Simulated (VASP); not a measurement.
# InSb (Imm2) in VASP: notebook

Runs on InSb. Level: r2SCAN. Tasks: single point.

All numbers are computed with VASP 6.6.1; they aren't measurements. Logs are shortened: lines on timing, memory, paths and dates and some standing lists are left out, and cuts for length are marked.

## Step 1: The cell of the first run

Symmetry: Imm2, No. 44, orthorhombic system. The conventional cell has a = 4.589 Å, b = 4.647 Å, c = 6.572 Å, α = 90.00°, β = 90.00°, γ = 90.00°. Within 3.7 Å of In (site symmetry mm2) lie 4 Sb at 2.83 to 2.84 Å. Sb (site symmetry mm2) has 4 In at 2.83 to 2.84 Å within 3.7 Å.

## Step 2: Single point, r2SCAN (strained cell)

Contents of POSCAR:

```
InSb
1.0
   -0.0204853079      3.2653580821      3.2858433901
    3.2653580821     -0.0204853079      3.2858433901
    3.2448727742      3.2448727742      0.0000000000
In Sb
1 1
Direct
   -0.0010217251     -0.0010217251      0.0010217251
    0.2510217251      0.2510217251      0.2489782749
```

Contents of INCAR.step1:

```
  ALGO = Normal
  EDIFF = 1E-5
  ENCUT = 550
  GGA = PE
  GGA_COMPAT = F
  ISMEAR = 0
  LASPH = T
  LCHARG = F
  LREAL = F
  LWAVE = T
  NBANDS = 16
  NELM = 120
  PREC = Accurate
  SIGMA = 0.1
```

Contents of INCAR.step2:

```
  ALGO = Normal
  EDIFF = 1E-6
  ENCUT = 550
  GGA_COMPAT = F
  ISIF = 2
  ISMEAR = 0
  ISTART = 1
  LASPH = T
  LCHARG = F
  LMIXTAU = T
  LREAL = F
  LWAVE = F
  METAGGA = R2SCAN
  NBANDS = 16
  NELM = 120
  PREC = Accurate
  SIGMA = 0.1
```

Contents of KPOINTS:

```
k-points
0
Gamma
  10 10 10
```

Potentials or basis: VASP PAW PBE potentials, release 64 (In_d, Sb).

The run is started by

```console
cat potpaw_PBE.64/In_d/POTCAR potpaw_PBE.64/Sb/POTCAR > POTCAR
cp INCAR.step1 INCAR
mpirun -np 1 vasp_std > vasp.out
cp INCAR.step2 INCAR
mpirun -np 1 vasp_std > vasp.out
```

OUTCAR:

```text
EDIFF = 1E-6
   ENCUT = 550
   ISIF = 2
   ISMEAR = 0
   ISTART = 1
   LASPH = T
   LREAL = F
   METAGGA = R2SCAN
   NELM = 120
   PREC = Accurate

 ion  position               nearest neighbor table
   1  0.999  0.999  0.001-   2 2.83   2 2.83   2 2.84   2 2.84
   2  0.251  0.251  0.249-   1 2.83   1 2.83   1 2.84   1 2.84

  LATTYP: Found a body centered orthorhombic cell.
 ALAT       =     4.5889430854
 B/A-ratio  =     1.0126262626
 C/A-ratio  =     1.4320697942

  Lattice vectors:

 A1 = (   0.0204853079,  -3.2653580821,  -3.2858433901)
 A2 = (  -0.0204853079,   3.2653580821,  -3.2858433901)
 A3 = (   3.2653580821,  -0.0204853079,   3.2858433901)

Analysis of symmetry for initial positions (statically):
=====================================================================
 Subroutine PRICEL returns:
 Original cell was already a primitive cell.

 Routine SETGRP: Setting up the symmetry group for a
 body centered orthorhombic supercell.

 Subroutine GETGRP returns: Found  4 space group operations
 (whereof  4 operations were pure point group operations)
 out of a pool of  8 trial point group operations.

The static configuration has the point symmetry C_2v.

Analysis of symmetry for dynamics (positions and initial velocities):
=====================================================================
 Subroutine PRICEL returns:
 Original cell was already a primitive cell.

 Routine SETGRP: Setting up the symmetry group for a
 body centered orthorhombic supercell.

 Subroutine GETGRP returns: Found  4 space group operations
 (whereof  4 operations were pure point group operations)
 out of a pool of  8 trial point group operations.

The dynamic configuration has the point symmetry C_2v.

 Subroutine INISYM returns: Found  4 space group operations
 (whereof  4 operations are pure point group operations),
 and found     1 'primitive' translations

----------------------------------------------------------------------------------------

                                     Primitive cell

  volume of cell :      70.0683

  direct lattice vectors                    reciprocal lattice vectors
    -0.020485308  3.265358082  3.285843390    -0.152167934  0.152167934  0.152167934
     3.265358082 -0.020485308  3.285843390     0.152167934 -0.152167934  0.152167934
     3.244872774  3.244872774  0.000000000     0.154089246  0.154089246 -0.152167934

  length of vectors
     4.632466928  4.632466928  4.588943085     0.263562593  0.263562593  0.265785763

  position of ions in fractional coordinates (direct lattice)
     0.998978275  0.998978275  0.001021725
     0.251021725  0.251021725  0.248978275

  ion indices of the primitive-cell ions
   primitive index   ion index
                 1           1
                 2           2

----------------------------------------------------------------------------------------

 KPOINTS: k-points

Automatic generation of k-mesh.
 Grid dimensions read from file:
 generate k-points for:   10   10   10

 Generating k-lattice:

  Cartesian coordinates                     Fractional coordinates (reciprocal lattice)
    -0.015216793  0.015216793  0.015216793     0.100000000  0.000000000  0.000000000
     0.015216793 -0.015216793  0.015216793     0.000000000  0.100000000  0.000000000
     0.015408925  0.015408925 -0.015216793    -0.000000000 -0.000000000  0.100000000

  Length of vectors
     0.026356259  0.026356259  0.026578576

  Shift w.r.t. Gamma in fractional coordinates (k-lattice)
     0.000000000  0.000000000  0.000000000

 Subroutine IBZKPT returns following result:
 ===========================================

 Found    171 irreducible k-points:

 Following reciprocal coordinates:
            Coordinates               Weight
  0.000000  0.000000  0.000000      1.000000
  0.100000 -0.000000  0.000000      4.000000
  0.200000 -0.000000  0.000000      4.000000
  0.300000 -0.000000  0.000000      4.000000
  0.400000 -0.000000  0.000000      4.000000
  0.500000 -0.000000  0.000000      2.000000
[... 16 lines left out ...]
[... 51 lines left out ...]
      4     -10.3362      2.00000
      5     -10.3331      2.00000
      6      -5.9919      2.00000
[... 8 lines left out ...]
     15      12.3001      0.00000
     16      13.1078      0.00000

 k-point     9 :       0.3000    0.1000    0.0000
  band No.  band energies     occupation
      1     -10.4573      2.00000
      2     -10.4132      2.00000
      3     -10.4122      2.00000
      4     -10.3367      2.00000
      5     -10.3326      2.00000
      6      -5.6384      2.00000
[... 8 lines left out ...]
     15      12.6479      0.00000
     16      13.1719      0.00000
[... 172 lines left out ...]
 k-point    19 :       0.5000    0.2000    0.0000
  band No.  band energies     occupation
      1     -10.4805      2.00000
      2     -10.4011      2.00000
      3     -10.3998      2.00000
      4     -10.3391      2.00000
      5     -10.3313      2.00000
      6      -4.8041      2.00000
[... 8 lines left out ...]
     15      14.2827      0.00000
     16      14.4269      0.00000

 k-point    20 :      -0.4000    0.2000    0.0000
  band No.  band energies     occupation
      1     -10.4788      2.00000
      2     -10.4019      2.00000
      3     -10.4012      2.00000
      4     -10.3364      2.00000
      5     -10.3336      2.00000
      6      -4.7526      2.00000
[... 8 lines left out ...]
     15      13.1252      0.00000
     16      13.9547      0.00000

 k-point    21 :      -0.3000    0.2000    0.0000
  band No.  band energies     occupation
      1     -10.4719      2.00000
      2     -10.4057      2.00000
      3     -10.4044      2.00000
      4     -10.3359      2.00000
      5     -10.3341      2.00000
      6      -5.0387      2.00000
[... 8 lines left out ...]
     15      13.0242      0.00000
     16      14.3807      0.00000

 k-point    22 :      -0.2000    0.2000    0.0000
  band No.  band energies     occupation
      1     -10.4614      2.00000
      2     -10.4120      2.00000
      3     -10.4087      2.00000
      4     -10.3370      2.00000
      5     -10.3329      2.00000
      6      -5.4377      2.00000
[... 8 lines left out ...]
     15      13.3289      0.00000
     16      13.8099      0.00000

 k-point    23 :       0.3000    0.3000    0.0000
  band No.  band energies     occupation
      1     -10.4799      2.00000
      2     -10.3998      2.00000
      3     -10.3978      2.00000
      4     -10.3444      2.00000
      5     -10.3289      2.00000
      6      -5.2971      2.00000
[... 8 lines left out ...]
     15      14.2217      0.00000
     16      14.6835      0.00000

 k-point    24 :       0.4000    0.3000    0.0000
  band No.  band energies     occupation
      1     -10.4885      2.00000
      2     -10.3946      2.00000
      3     -10.3932      2.00000
      4     -10.3460      2.00000
      5     -10.3281      2.00000
      6      -4.9521      2.00000
[... 8 lines left out ...]
     15      14.6831      0.00000
     16      15.0849      0.00000

 [... further k-points ...]

------------------------ aborting loop because EDIFF is reached ----------------------------------------

  FORCE on cell =-STRESS in cart. coord.  units (eV):
  Direction    XX          YY          ZZ          XY          YZ          ZX
  --------------------------------------------------------------------------------------
  -------------------------------------------------------------------------------------
  Total        0.1262794      0.1262794      0.0420075      0.1627975      0.0000000      0.0000000
  in kB        2.8874992      2.8874992      0.9605405      3.7225186      0.0000000      0.0000000
  external PRESSURE =       2.2451796 kB  Pullay stress =       0.0000000 kB

 VOLUME and BASIS-vectors are now :
 -----------------------------------------------------------------------------
  energy-cutoff  :      550.00
  volume of cell :       70.07
      direct lattice vectors                 reciprocal lattice vectors
    -0.020485308  3.265358082  3.285843390    -0.152167934  0.152167934  0.152167934
     3.265358082 -0.020485308  3.285843390     0.152167934 -0.152167934  0.152167934
     3.244872774  3.244872774  0.000000000     0.154089246  0.154089246 -0.152167934

 POSITION                                       TOTAL-FORCE (eV/Angst)
 -----------------------------------------------------------------------------------
      3.24487      3.24487      6.56497         0.000000      0.000000     -0.000822
      1.62244      1.62244      1.64964        -0.000000     -0.000000      0.000822
 -----------------------------------------------------------------------------------
    total drift:                               -0.000000     -0.000000      0.000210

  FREE ENERGIE OF THE ION-ELECTRON SYSTEM (eV)
  ---------------------------------------------------
  free  energy   TOTEN  =       -48.7665967926 eV

  energy  without entropy=      -48.7664231774  energy(sigma->0) =      -48.76650998
```

It took 14 min on 1 thread of Oxide Virtual Turin-like, shared host; peak memory 0.35 GiB.

What came out:

| Item | Value |
| --- | --- |
| Free energy | -48.7666 eV |
| Pressure | 0.2 GPa |
| Band gap on the k mesh | 0.01 eV |

Stress tensor (GPa, compression positive):
```
0.29 0.37 0.00
0.37 0.29 0.00
0.00 0.00 0.10
```

Caveat: the cell differs from its parent crystal (strained cell); the smearing spreads over this small gap; semilocal functionals underestimate gaps, and a narrow one can read as zero; the PAW data sets were made with another functional, which shifts forces and pressure a little; spin-orbit coupling is left out, which moves the levels of the heavy elements.

## Step 3: Single point, r2SCAN (strained cell)

Contents of POSCAR:

```
InSb
1.0
   -0.0197541754      3.2646269496      3.2882827834
    3.2646269496     -0.0197541754      3.2882827834
    3.2448727742      3.2448727742      0.0000000000
In Sb
1 1
Direct
   -0.0009934248     -0.0009934248      0.0009934248
    0.2509934248      0.2509934248      0.2490065752
```

Contents of INCAR.step1:

```
SYSTEM = InSb
  ALGO = Normal
  EDIFF = 1E-5
  ENCUT = 550
  GGA = PE
  GGA_COMPAT = .False.
  ISMEAR = 0
  LASPH = .True.
  LCHARG = .False.
  LREAL = .False.
  LWAVE = .True.
  NBANDS = 16
  NELM = 120
  PREC = Accurate
  SIGMA = 0.1
```

Contents of INCAR.step2:

```
SYSTEM = InSb
  ALGO = Normal
  EDIFF = 1E-6
  ENCUT = 550
  GGA_COMPAT = .False.
  ISIF = 2
  ISMEAR = 0
  ISTART = 1
  LASPH = .True.
  LCHARG = .False.
  LMIXTAU = .True.
  LREAL = .False.
  LWAVE = .False.
  METAGGA = R2SCAN
  NBANDS = 16
  NELM = 120
  PREC = Accurate
  SIGMA = 0.1
```

Contents of KPOINTS:

```
k-points
0
Gamma
  10 10 10
  0 0 0
```

Potentials or basis: VASP PAW PBE potentials, release 64 (In_d, Sb).

The run is started by

```console
cat potpaw_PBE.64/In_d/POTCAR potpaw_PBE.64/Sb/POTCAR > POTCAR
cp INCAR.step1 INCAR
mpirun -np 1 vasp_std > vasp.out
cp INCAR.step2 INCAR
mpirun -np 1 vasp_std > vasp.out
```

Run time: 15 min. Hardware: 1 thread of Oxide Virtual Turin-like, shared host; peak memory 0.35 GiB.

Results (log left out):

```yaml
Free_energy: -48.7666 eV
Pressure: 0.2 GPa
Band_gap_on_the_k_mesh: zero (filled and empty bands touch)
```

Stress tensor (GPa, compression positive):
```
0.29 0.36 0.00
0.36 0.29 0.00
0.00 0.00 0.06
```

Levels at points of the mesh, in eV from the Fermi level:
```csv
k point,band 7,band 8,band 9,band 10,band 11,band 12
"(0.00, 0.00, 0.00)",-0.11,-0.11,-0.02,-0.02,3.10,3.16
"(0.50, 0.00, 0.00)",-5.72,-1.10,-1.01,0.75,4.02,4.07
"(0.50, 0.50, 0.00)",-6.03,-2.36,-2.25,1.46,1.64,8.45
"(0.00, 0.00, 0.50)",-5.69,-1.11,-1.10,0.65,3.98,4.01
"(0.50, 0.00, 0.50)",-6.00,-2.34,-2.34,1.47,1.53,8.46
```

Caveat: the cell differs from its parent crystal (strained cell); semilocal functionals underestimate gaps, and a narrow one can read as zero; the PAW data sets were made with another functional, which shifts forces and pressure a little; spin-orbit coupling is left out, which moves the levels of the heavy elements.

## Step 4: Single point, r2SCAN (strained cell)

Contents of POSCAR:

```
InSb
1.0
   -0.0174570219      3.2623297961      3.2948147781
    3.2623297961     -0.0174570219      3.2948147781
    3.2448727742      3.2448727742      0.0000000000
In Sb
1 1
Direct
   -0.0008760291     -0.0008760291      0.0008760291
    0.2508760291      0.2508760291      0.2491239709
```

Contents of INCAR.step1:

```
PREC = Accurate
ENCUT = 550
ISMEAR = 0
SIGMA = 0.1
LREAL = F
LASPH = T
NELM = 120
NBANDS = 16
GGA = PE
ALGO = Normal
EDIFF = 1E-5
LWAVE = T
LCHARG = F
GGA_COMPAT = F
```

Contents of INCAR.step2:

```
PREC = Accurate
ENCUT = 550
EDIFF = 1E-6
ISMEAR = 0
SIGMA = 0.1
LREAL = F
LASPH = T
NELM = 120
ALGO = Normal
ISIF = 2
LWAVE = F
LCHARG = F
METAGGA = R2SCAN
LMIXTAU = T
NBANDS = 16
ISTART = 1
GGA_COMPAT = F
```

Contents of KPOINTS:

```
Automatic mesh
0
Gamma
  10 10 10
```

The run is started by

```console
cat potpaw_PBE.64/In_d/POTCAR potpaw_PBE.64/Sb/POTCAR > POTCAR
cp INCAR.step1 INCAR
mpirun -np 1 vasp_std > vasp.out
cp INCAR.step2 INCAR
mpirun -np 1 vasp_std > vasp.out
```

It took 22 min on 1 thread of Oxide Virtual Turin-like, shared host; peak memory 0.35 GiB.

The run converged. Its results:

```yaml
Free_energy: -48.7667 eV
Pressure: 0.2 GPa
Band_gap_on_the_k_mesh: zero (filled and empty bands touch)
```

Stress tensor (GPa, compression positive):
```
 0.29  0.32  0.00
 0.32  0.29  0.00
 0.00  0.00 -0.02
```

Levels at points of the mesh, in eV from the Fermi level:
```csv
k point,band 6,band 7,band 8,band 9,band 10,band 11,band 12,band 13
"(0.00, 0.00, 0.00)",-11.00,-0.12,-0.10,-0.02,-0.02,3.10,3.17,3.18
"(0.50, 0.00, 0.00)",-9.64,-5.71,-1.10,-1.00,0.74,4.02,4.07,6.43
"(0.50, 0.50, 0.00)",-9.03,-6.04,-2.34,-2.24,1.48,1.64,8.45,8.49
"(0.00, 0.00, 0.50)",-9.61,-5.69,-1.11,-1.08,0.65,3.98,4.02,6.38
"(0.50, 0.00, 0.50)",-9.00,-5.99,-2.35,-2.34,1.47,1.53,8.45,8.48
```

Caveat: the cell differs from its parent crystal (strained cell); semilocal functionals underestimate gaps, and a narrow one can read as zero; the PAW data sets were made with another functional, which shifts forces and pressure a little; spin-orbit coupling is left out, which moves the levels of the heavy elements.

## Step 5: Single point, r2SCAN

POSCAR is that of step 4.

Contents of INCAR.step1:

```
PREC     = Accurate       # precision mode
ENCUT    = 550            # plane-wave cutoff, eV
ISMEAR   = 0              # smearing method
SIGMA    = 0.01           # smearing width, eV
LREAL    = False          # projectors in reciprocal space
LASPH    = True           # aspherical terms in the spheres
NELM     = 120            # most SCF steps
NBANDS   = 16             # bands
GGA      = PE             # functional
ALGO     = Normal         # electronic algorithm
EDIFF    = 1E-5           # SCF threshold, eV
LWAVE    = True           # write WAVECAR
LCHARG   = False          # write CHGCAR
GGA_COMPAT= False
```

Contents of INCAR.step2:

```
PREC     = Accurate       # precision mode
ENCUT    = 550            # plane-wave cutoff, eV
EDIFF    = 1E-6           # SCF threshold, eV
ISMEAR   = 0              # smearing method
SIGMA    = 0.01           # smearing width, eV
LREAL    = False          # projectors in reciprocal space
LASPH    = True           # aspherical terms in the spheres
NELM     = 120            # most SCF steps
ALGO     = Normal         # electronic algorithm
ISIF     = 2              # what is computed and relaxed
LWAVE    = False          # write WAVECAR
LCHARG   = False          # write CHGCAR
METAGGA  = R2SCAN         # meta-GGA
LMIXTAU  = True         
NBANDS   = 16             # bands
ISTART   = 1            
GGA_COMPAT= False
```

Contents of KPOINTS:

```
regular mesh
0
Gamma
  10 10 10
```

The run is started by

```console
cat potpaw_PBE.64/In_d/POTCAR potpaw_PBE.64/Sb/POTCAR > POTCAR
cp INCAR.step1 INCAR
mpirun -np 1 vasp_std > vasp.out
cp INCAR.step2 INCAR
mpirun -np 1 vasp_std > vasp.out
```

Run time: 14 min. Hardware: 1 thread of Oxide Virtual Turin-like, shared host; peak memory 0.35 GiB.

Results (log left out):

```yaml
Free_energy: -48.7666 eV
Pressure: 0.2 GPa
Band_gap_on_the_k_mesh: zero (filled and empty bands touch)
```

Stress tensor (GPa, compression positive):
```
 0.28  0.31  0.00
 0.31  0.28  0.00
 0.00  0.00 -0.02
```

Levels at points of the mesh, in eV from the Fermi level:
| k point | band 7 | band 8 | band 9 | band 10 | band 11 | band 12 |
| --- | --- | --- | --- | --- | --- | --- |
| (0.00, 0.00, 0.00) | -0.10 | -0.07 | 0.00 | 0.00 | 3.12 | 3.19 |
| (0.50, 0.00, 0.00) | -5.69 | -1.08 | -0.98 | 0.76 | 4.04 | 4.09 |
| (0.50, 0.50, 0.00) | -6.02 | -2.32 | -2.22 | 1.50 | 1.66 | 8.47 |
| (0.00, 0.00, 0.50) | -5.67 | -1.09 | -1.06 | 0.68 | 4.00 | 4.04 |
| (0.50, 0.00, 0.50) | -5.97 | -2.33 | -2.32 | 1.49 | 1.55 | 8.47 |

Caveat: semilocal functionals underestimate gaps, and a narrow one can read as zero; the PAW data sets were made with another functional, which shifts forces and pressure a little; spin-orbit coupling is left out, which moves the levels of the heavy elements.

## Step 6: Summary

| cell | smearing | gap on the mesh (eV) | pressure (GPa) |
| --- | --- | --- | --- |
| a = 4.632, b = 4.632, c = 4.589 Å, angles 60.3, 60.3, 60.2°, 2 atoms, atomic positions A | gaussian 0.1 eV | 0.01 | 0.2 |
| a = 4.634, b = 4.634, c = 4.589 Å, angles 60.3, 60.3, 60.2°, 2 atoms, atomic positions A | gaussian 0.1 eV | none | 0.2 |
| a = 4.637, b = 4.637, c = 4.589 Å, angles 60.3, 60.3, 60.0°, 2 atoms, atomic positions B | gaussian 0.1 eV | none | 0.2 |
| a = 4.637, b = 4.637, c = 4.589 Å, angles 60.3, 60.3, 60.0°, 2 atoms, atomic positions B | gaussian 0.01 eV | none | 0.2 |

Alike in all rows: task single point; level r2SCAN; potentials or basis VASP PAW PBE potentials, release 64 (In_d, Sb); no spin polarisation; k mesh 10 × 10 × 10; cutoff (eV) 550.

Caveats: semilocal functionals underestimate gaps, and a narrow one can read as zero; the PAW data sets were made with another functional, which shifts forces and pressure a little; spin-orbit coupling is left out, which moves the levels of the heavy elements; the smearing spreads over this small gap (at least some runs).

Absolute energies hang on the potentials; compare differences alone.
